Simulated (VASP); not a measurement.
# BP (I-4m2) in VASP: further runs

Runs on BP. Level: PBE. Tasks: single point.

Program: VASP 6.6.1. These are calculated values, not measurements. Logs are shortened: lines on timing, memory, paths and dates and some standing lists are left out, and cuts for length are marked.

## (1) The cell of the first run

It takes space group I-4m2 (No. 119, tetragonal). The conventional cell has a = 3.209 Å, b = 3.209 Å, c = 4.447 Å, α = 90.00°, β = 90.00°, γ = 90.00°. B (site symmetry -4m2) has 4 P at 1.95 Å within 2.6 Å. P (site symmetry -4m2) has 4 B at 1.95 Å within 2.6 Å.

## (2) Single point, PBE (z stretched by -2 %, then relaxed in part)

Input file INCAR:

```
SYSTEM = BP
  ALGO = Normal
  EDIFF = 1E-6
  ENCUT = 500
  GGA = PE
  GGA_COMPAT = .False.
  ISIF = 2
  ISMEAR = -1
  LASPH = .True.
  LCHARG = .False.
  LREAL = .False.
  LWAVE = .False.
  NBANDS = 11
  NELM = 120
  PREC = Accurate
  SIGMA = 0.02
```

Input file KPOINTS:

```
k-points
0
Gamma
  16 16 16
  0 0 0
```

Input file POSCAR:

```
BP
1.0
    0.0000000000      2.2690000000      2.2236200000
    2.2690000000      0.0000000000      2.2236200000
    2.2690000000      2.2690000000      0.0000000000
B P
1 1
Direct
    0.0000000000      0.0000000000      0.0000000000
    0.2500000000      0.2500000000      0.2500000000
```

Potentials or basis: VASP PAW PBE potentials, release 64 (B, P).

Run with:

```
> cat potpaw_PBE.64/B/POTCAR potpaw_PBE.64/P/POTCAR > POTCAR
> mpirun -np 1 vasp_std > vasp.out
```

OUTCAR:

```text
SYSTEM = BP
   EDIFF = 1E-6
   ENCUT = 500
   GGA = PE
   ISIF = 2
   ISMEAR = -1
   LASPH = .True.
   LREAL = .False.
   NELM = 120
   PREC = Accurate

 ion  position               nearest neighbor table
   1  0.000  0.000  0.000-   2 1.95   2 1.95   2 1.95   2 1.95
   2  0.250  0.250  0.250-   1 1.95   1 1.95   1 1.95   1 1.95

  LATTYP: Found a body centered tetragonal cell.
 ALAT       =     3.2088505730
 C/A-ratio  =     1.3859292911

  Lattice vectors:

 A1 = (   0.0000000000,  -2.2690000000,  -2.2236200000)
 A2 = (   0.0000000000,   2.2690000000,  -2.2236200000)
 A3 = (   2.2690000000,   0.0000000000,   2.2236200000)

Analysis of symmetry for initial positions (statically):
=====================================================================
 Subroutine PRICEL returns:
 Original cell was already a primitive cell.

 Routine SETGRP: Setting up the symmetry group for a
 body centered tetragonal supercell.

 Subroutine GETGRP returns: Found  8 space group operations
 (whereof  8 operations were pure point group operations)
 out of a pool of 16 trial point group operations.

The static configuration has the point symmetry D_2d.

Analysis of symmetry for dynamics (positions and initial velocities):
=====================================================================
 Subroutine PRICEL returns:
 Original cell was already a primitive cell.

 Routine SETGRP: Setting up the symmetry group for a
 body centered tetragonal supercell.

 Subroutine GETGRP returns: Found  8 space group operations
 (whereof  8 operations were pure point group operations)
 out of a pool of 16 trial point group operations.

The dynamic configuration has the point symmetry D_2d.

 Subroutine INISYM returns: Found  8 space group operations
 (whereof  8 operations are pure point group operations),
 and found     1 'primitive' translations

----------------------------------------------------------------------------------------

                                     Primitive cell

  volume of cell :      22.8960

  direct lattice vectors                    reciprocal lattice vectors
     0.000000000  2.269000000  2.223620000    -0.220361393  0.220361393  0.224858564
     2.269000000  0.000000000  2.223620000     0.220361393 -0.220361393  0.224858564
     2.269000000  2.269000000  0.000000000     0.220361393  0.220361393 -0.224858564

  length of vectors
     3.176924126  3.176924126  3.208850573     0.384291114  0.384291114  0.384291114

  position of ions in fractional coordinates (direct lattice)
     0.000000000  0.000000000  0.000000000
     0.250000000  0.250000000  0.250000000

  ion indices of the primitive-cell ions
   primitive index   ion index
                 1           1
                 2           2

----------------------------------------------------------------------------------------

 KPOINTS: k-points

Automatic generation of k-mesh.
 Grid dimensions read from file:
 generate k-points for:   16   16   16

 Generating k-lattice:

  Cartesian coordinates                     Fractional coordinates (reciprocal lattice)
    -0.013772587  0.013772587  0.014053660     0.062500000  0.000000000  0.000000000
     0.013772587 -0.013772587  0.014053660     0.000000000  0.062500000  0.000000000
     0.013772587  0.013772587 -0.014053660     0.000000000  0.000000000  0.062500000

  Length of vectors
     0.024018195  0.024018195  0.024018195

  Shift w.r.t. Gamma in fractional coordinates (k-lattice)
     0.000000000  0.000000000  0.000000000

 Subroutine IBZKPT returns following result:
 ===========================================

 Found    349 irreducible k-points:

 Following reciprocal coordinates:
            Coordinates               Weight
  0.000000  0.000000  0.000000      1.000000
  0.062500  0.000000  0.000000      8.000000
  0.125000  0.000000  0.000000      8.000000
  0.187500  0.000000  0.000000      8.000000
  0.250000  0.000000  0.000000      8.000000
  0.312500  0.000000  0.000000      8.000000
[... 16 lines left out ...]
 -0.125000  0.062500  0.000000      8.000000
 -0.062500  0.062500  0.000000      4.000000
 [... further k-points ...]
   k-points           NKPTS =    349   k-points in BZ     NKDIM =    349   number of bands    NBANDS=     11
   number of dos      NEDOS =    301   number of ions     NIONS =      2
   total plane-waves  NPLWV =  13824
   dimension x,y,z NGX =    24 NGY =   24 NGZ =   24
   dimension x,y,z NGXF=    48 NGYF=   48 NGZF=   48
   ions per type =               1   1
   NGX,Y,Z   is equivalent  to a cutoff of  12.56, 12.56, 12.43 a.u.
   NGXF,Y,Z  is equivalent  to a cutoff of  25.12, 25.12, 24.87 a.u.
 SYSTEM =  BP
   PREC   = accura    normal or accurate (medium, high low for compatibility)
   ISTART =      0    job   : 0-new  1-cont  2-samecut
   ICHARG =      2    charge: 1-file 2-atom 10-const
   ISPIN  =      1    spin polarized calculation?
   LNONCOLLINEAR =      F non collinear calculations
   LSORBIT =      F    spin-orbit coupling
   LASPH  =      T    aspherical Exc in radial PAW
   ENCUT  =  500.0 eV  36.75 Ry    6.06 a.u.   5.79  5.79  5.85*2*pi/ulx,y,z
   NELM   =    120;   NELMIN=  2; NELMDL= -5     # of ELM steps
   EDIFF  = 0.1E-05   stopping-criterion for ELM
   LREAL  =      F    real-space projection
   EDIFFG = 0.1E-04   stopping-criterion for IOM
   NSW    =      0    number of steps for IOM
   IBRION =     -1    ionic relax: 0-MD 1-quasi-New 2-CG
   NFREE  =      0    steps in history (QN), initial steepest desc. (CG)
   ISIF   =      2    stress and relaxation
   ISYM   =      2    0-nonsym 1-usesym 2-fastsym
   POTIM  = 0.5000    time-step for ionic-motion
   TEBEG  =    0.0;   TEEND  =   0.0 temperature during run
   PSTRESS=    0.0 pullay stress
   NELECT =       8.0000    total number of electrons
   NUPDOWN=      -1.0000    fix difference up-down
   EMIN   =  10.00;   EMAX   =-10.00  energy-range for DOS
   EFERMI =   0.00;   METHOD = LEGACY
   ISMEAR =    -1;   SIGMA  =   0.02  broadening in eV -4-tet -1-fermi 0-gaus
   EFERMI_NEDOS =   21; number of points for ismear=-14 and -15
   IALGO  =     38    algorithm
   IMIX   =      4    mixing-type and parameters
     AMIX     =   0.40;   BMIX     =  1.00
     AMIX_MAG =   1.60;   BMIX_MAG =  1.00
  volume/ion in A,a.u.               =      11.45        77.25
  Fermi-wavevector in a.u.,A,eV,Ry     =   1.153059  2.178966 18.089568  1.329546
  Thomas-Fermi vector in A             =   2.289706
   LORBIT       =      0    0 simple, 1 ext, 2 COOP (PROOUT), +10 PAW based schemes
   GGA     = PE    functional components
   LHFCALC =     F    Hartree Fock is set to
   AEXX    =    0.0000 exact exchange contribution
   IVDW    =     0    specifies the selected vdW correction
   LEPSILON=     F    determine dielectric tensor
   LRPA    =     F    only Hartree local field effects (RPA)
 non-spin polarized calculation
  energy-cutoff  :      500.00
  volume of cell :       22.90
 maximum number of plane-waves:       596
   NGX = 11   NGY = 11   NGZ = 11

 number of electron       8.0000001 magnetization

 Free energy of the ion-electron system (eV)
  ---------------------------------------------------
  ext. energy  EPLUGINS =         0.00000000
  ---------------------------------------------------
  free energy    TOTEN  =       -12.91747564 eV

  energy without entropy =      -12.91747564  energy(sigma->0) =      -12.91747564

 E-fermi :   8.2087     XC(G=0): -10.9950

 val. band max:        7.8047032694   @ k =   0.0000   0.0000   0.0000
 cond. band min:       8.7191776668   @ k =   0.4375   0.4375   0.0000
 fundamental gap:      0.9144743974
 Fermi energy:         8.2086550532

 k-point     1 :       0.0000    0.0000    0.0000
  band No.  band energies     occupation
      1      -7.9679      2.00000
      2       7.6093      2.00000
      3       7.6093      2.00000
      4       7.8047      2.00000
      5      11.0312      0.00000
      6      11.1460      0.00000
      7      11.1460      0.00000
      8      15.3518      0.00000
      9      19.3254      0.00000
     10      19.5921      0.00000
     11      20.1181      0.00000

 k-point     2 :       0.0625    0.0000    0.0000
  band No.  band energies     occupation
      1      -7.8962      2.00000
      2       7.0752      2.00000
      3       7.4781      2.00000
      4       7.6265      2.00000
      5      11.2135      0.00000
      6      11.3211      0.00000
      7      11.3857      0.00000
      8      15.5533      0.00000
      9      19.2773      0.00000
     10      19.5627      0.00000
     11      19.7582      0.00000

 k-point     3 :       0.1250    0.0000    0.0000
  band No.  band energies     occupation
      1      -7.6820      2.00000
      2       5.7964      2.00000
      3       7.1627      2.00000
      4       7.3177      2.00000
      5      11.5770      0.00000
      6      11.7373      0.00000
      7      11.7727      0.00000
      8      16.1063      0.00000
      9      18.7368      0.00000
     10      19.1219      0.00000
     11      20.1794      0.00000

 k-point     4 :       0.1875    0.0000    0.0000
  band No.  band energies     occupation
      1      -7.3286      2.00000
      2       4.2934      2.00000
      3       6.7902      2.00000
      4       6.9664      2.00000
      5      11.7483      0.00000
      6      12.1763      0.00000
      7      12.2034      0.00000
      8      16.8245      0.00000
      9      18.4390      0.00000
     10      18.7040      0.00000
     11      20.7316      0.00000
[... 239 lines left out ...]
 k-point    22 :      -0.1875    0.0625    0.0000
  band No.  band energies     occupation
      1      -7.1255      2.00000
      2       3.8205      2.00000
      3       6.1107      2.00000
      4       6.9327      2.00000
      5      11.9801      0.00000
      6      12.0428      0.00000
      7      12.7699      0.00000
      8      16.7260      0.00000
      9      17.7148      0.00000
     10      19.5322      0.00000
     11      21.1773      0.00000

 k-point    23 :      -0.1250    0.0625    0.0000
  band No.  band energies     occupation
      1      -7.5212      2.00000
      2       5.2998      2.00000
      3       6.4785      2.00000
      4       7.2810      2.00000
      5      11.6430      0.00000
      6      11.8774      0.00000
      7      12.3331      0.00000
      8      16.2886      0.00000
      9      17.9494      0.00000
     10      19.3878      0.00000
     11      20.6217      0.00000

 k-point    24 :      -0.0625    0.0625    0.0000
  band No.  band energies     occupation
      1      -7.7795      2.00000
      2       6.5122      2.00000
      3       7.0040      2.00000
      4       7.5015      2.00000
      5      11.3323      0.00000
      6      11.5723      0.00000
      7      11.8089      0.00000
      8      15.8337      0.00000
      9      18.5518      0.00000
     10      19.6269      0.00000
     11      19.9328      0.00000

 [... further k-points ...]

------------------------ aborting loop because EDIFF is reached ----------------------------------------

  FORCE on cell =-STRESS in cart. coord.  units (eV):
  Direction    XX          YY          ZZ          XY          YZ          ZX
  --------------------------------------------------------------------------------------
  -------------------------------------------------------------------------------------
  Total        0.3677627      0.3677627      1.1327958      0.0000000      0.0000000     -0.0000000
  in kB       25.7346745     25.7346745     79.2688685      0.0000000      0.0000000     -0.0000000
  external PRESSURE =      43.5794058 kB  Pullay stress =       0.0000000 kB

 VOLUME and BASIS-vectors are now :
 -----------------------------------------------------------------------------
  energy-cutoff  :      500.00
  volume of cell :       22.90
      direct lattice vectors                 reciprocal lattice vectors
     0.000000000  2.269000000  2.223620000    -0.220361393  0.220361393  0.224858564
     2.269000000  0.000000000  2.223620000     0.220361393 -0.220361393  0.224858564
     2.269000000  2.269000000  0.000000000     0.220361393  0.220361393 -0.224858564

 POSITION                                       TOTAL-FORCE (eV/Angst)
 -----------------------------------------------------------------------------------
      0.00000      0.00000      0.00000         0.000000      0.000000      0.000000
      1.13450      1.13450      1.11181        -0.000000     -0.000000     -0.000000
 -----------------------------------------------------------------------------------
    total drift:                                0.000000      0.000000     -0.000000

  FREE ENERGIE OF THE ION-ELECTRON SYSTEM (eV)
  ---------------------------------------------------
  free  energy   TOTEN  =       -12.9174756437 eV

  energy  without entropy=      -12.9174756437  energy(sigma->0) =      -12.91747564
```

It took 21 s on 1 thread of Intel Xeon 6975P-C (Granite Rapids), shared host; peak memory 0.19 GiB.

Results:

* Free energy: -12.9175 eV
* Pressure: 4.4 GPa
* Band gap on the k mesh: 0.91 eV (least direct gap 3.23 eV)

Caveat: the cell differs from its parent crystal (z stretched by -2 %, then relaxed in part); the stress differs along the axes, from 3 to 8 GPa. A k mesh can miss the band edges.

## (3) Single point, PBE (z stretched by +1 %, then relaxed in part)

Input file INCAR:

```
SYSTEM = BP
ALGO = Normal ; EDIFF = 1E-6
ENCUT = 500 ; GGA = PE
GGA_COMPAT = .False. ; ISIF = 2
ISMEAR = -1 ; LASPH = .True.
LCHARG = .False. ; LREAL = .False.
LWAVE = .False. ; NBANDS = 11
NELM = 120 ; PREC = Accurate
SIGMA = 0.02
```

KPOINTS is that of step 2.

Input file POSCAR:

```
BP
1.0
    0.0000000000      2.2690000000      2.2916900000
    2.2690000000      0.0000000000      2.2916900000
    2.2690000000      2.2690000000      0.0000000000
B P
1 1
Direct
    0.0000000000      0.0000000000      0.0000000000
    0.2500000000      0.2500000000      0.2500000000
```

Potentials or basis: VASP PAW PBE potentials, release 64 (B, P).

Run with:

```
> cat potpaw_PBE.64/B/POTCAR potpaw_PBE.64/P/POTCAR > POTCAR
> mpirun -np 1 vasp_std > vasp.out
```

It took 23 s on 1 thread of Intel Xeon 6975P-C (Granite Rapids), shared host; peak memory 0.19 GiB.

It converged, with:

| Property | Result |
| --- | --- |
| Free energy | -12.9294 eV |
| Pressure | -0.7 GPa |
| Band gap on the k mesh | 1.19 eV (least direct gap 3.34 eV) |

Stress tensor (GPa, compression positive):
```
 0.18  0.00  0.00
 0.00  0.18  0.00
 0.00  0.00 -2.50
```

Levels at points of the mesh, in eV from the valence-band top:
| k point | band 1 | band 2 | band 3 | band 4 | band 5 | band 6 | band 7 | band 8 | band 9 |
| --- | --- | --- | --- | --- | --- | --- | --- | --- | --- |
| (0.00, 0.00, 0.00) | -15.40 | -0.10 | 0.00 | 0.00 | 3.34 | 3.34 | 3.39 | 7.19 | 11.41 |
| (0.50, 0.00, 0.00) | -12.12 | -8.99 | -1.84 | -1.71 | 3.68 | 4.64 | 4.72 | 10.06 | 14.47 |
| (0.50, 0.50, 0.00) | -10.67 | -8.62 | -4.04 | -4.04 | 1.39 | 1.73 | 12.00 | 12.00 | 15.01 |
| (0.50, 0.00, 0.50) | -10.57 | -8.53 | -4.15 | -4.13 | 1.28 | 1.59 | 11.89 | 12.10 | 15.10 |

Caveat: the cell differs from its parent crystal (z stretched by +1 %, then relaxed in part). A k mesh can miss the band edges.

## (4) Single point, PBE (z stretched by +2 %, then relaxed in part)

Input file INCAR:

```
SYSTEM = BP
PREC = Accurate
ENCUT = 500
EDIFF = 1E-6
ISMEAR = -1
SIGMA = 0.02
LREAL = .FALSE.
LASPH = .TRUE.
NELM = 120
ALGO = Normal
ISIF = 2
LWAVE = .FALSE.
LCHARG = .FALSE.
GGA = PE
NBANDS = 11
GGA_COMPAT = .FALSE.
```

Input file KPOINTS:

```
Automatic mesh
0
G
  16 16 16
  0 0 0
```

Input file POSCAR:

```
BP
1.0
    0.0000000000      2.2690000000      2.3143800000
    2.2690000000      0.0000000000      2.3143800000
    2.2690000000      2.2690000000      0.0000000000
B P
1 1
Direct
    0.0000000000      0.0000000000      0.0000000000
    0.2500000000      0.2500000000      0.2500000000
```

Run with:

```
> cat potpaw_PBE.64/B/POTCAR potpaw_PBE.64/P/POTCAR > POTCAR
> mpirun -np 1 vasp_std > vasp.out
```

It took 24 s on 1 thread of Intel Xeon 6975P-C (Granite Rapids), shared host; peak memory 0.19 GiB.

Results (log left out):

```
Free energy            : -12.9234 eV
Pressure               : -2.3 GPa
Band gap on the k mesh : 1.13 eV (least direct gap 3.27 eV)
```

Stress tensor (GPa, compression positive):
```
-0.47  0.00  0.00
 0.00 -0.47  0.00
 0.00  0.00 -5.83
```

Levels at points of the mesh, in eV from the valence-band top:
```csv
k point,band 2,band 3,band 4,band 5,band 6,band 7
"(0.00, 0.00, 0.00)",-0.20,0.00,0.00,3.27,3.27,3.38
"(0.50, 0.00, 0.00)",-8.96,-1.92,-1.67,3.55,4.59,4.73
"(0.50, 0.50, 0.00)",-8.66,-3.97,-3.97,1.45,1.80,11.87
"(0.50, 0.00, 0.50)",-8.49,-4.19,-4.15,1.24,1.52,11.66
```

Caveat: the cell differs from its parent crystal (z stretched by +2 %, then relaxed in part); the stress differs along the axes, from -6 to -0 GPa.

## (5) The runs side by side

```tsv
cell	gap on the mesh (eV)	pressure (GPa)
a = 3.177, b = 3.177, c = 3.209 Å, angles 59.7, 59.7, 60.7°, 2 atoms	0.91	4.4
a = 3.225, b = 3.225, c = 3.209 Å, angles 60.2, 60.2, 59.7°, 2 atoms	1.19	-0.7
a = 3.241, b = 3.241, c = 3.209 Å, angles 60.3, 60.3, 59.3°, 2 atoms	1.13	-2.3
```

Alike in all rows: task single point; level PBE; potentials or basis VASP PAW PBE potentials, release 64 (B, P); no spin polarisation; k mesh 16 × 16 × 16; cutoff (eV) 500; smearing fermi-dirac 0.02 eV.

Caveats: the stress differs along the axes, from 3 to 8 GPa (at least some runs); the stress differs along the axes, from -6 to -0 GPa (at least some runs).

Absolute energies hang on the potentials; compare differences alone.
